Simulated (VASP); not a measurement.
Here is a VASP 6.6.1 calculation.

Contents of INCAR:

```
SYSTEM = TiO2
ALGO = Normal
DIPOL = 0.5 0.5 0.311
EDIFF = 1E-7
ENCUT = 520
GGA = PE
IDIPOL = 3
ISIF = 2
ISMEAR = 0
LASPH = .TRUE.
LCHARG = .TRUE.
LDIPOL = .TRUE.
LELF = .TRUE.
LREAL = .FALSE.
LVACPOTAV = .TRUE.
LVHAR = .TRUE.
LWAVE = .FALSE.
NBANDS = 19
NELM = 100
PREC = Accurate
SIGMA = 0.01
```

Contents of KPOINTS:

```
k-points
0
G
  9 9 1
  0 0 0
```

The input POSCAR:

```
TiO2
1.0
    2.9725861984      0.0000000000      0.0000000000
   -1.4862930992      2.5743351627      0.0000000000
    0.0000000000      0.0000000000     28.9589108368
Ti O
1 2
Direct
    0.0000000000      0.0000000000      0.3107851691
    0.3333333333      0.6666666667      0.3437672042
    0.6666666667      0.3333333333      0.2778031339
```

Potentials or basis: VASP PAW PBE potentials, release 64 (Ti_sv, O).

Launch:

```sh
$ cat potpaw_PBE.64/Ti_sv/POTCAR potpaw_PBE.64/O/POTCAR > POTCAR
$ mpirun -np 1 vasp_std > vasp.out
```

(1) Predict the band gap on the k mesh.

(2) What does it give for the largest force?

(3) Estimate the ionisation potential of the upper face.

Answers

(1) 2.78 eV (least direct gap 2.92 eV).

(2) 0.399 eV/Å.

(3) 8.32 eV.

The PBE single point behind this (3 atoms in its input) took 1.7 min on one MPI rank of Intel Xeon Platinum 8259CL (Skylake/Cascade Lake). The host was shared with other jobs.
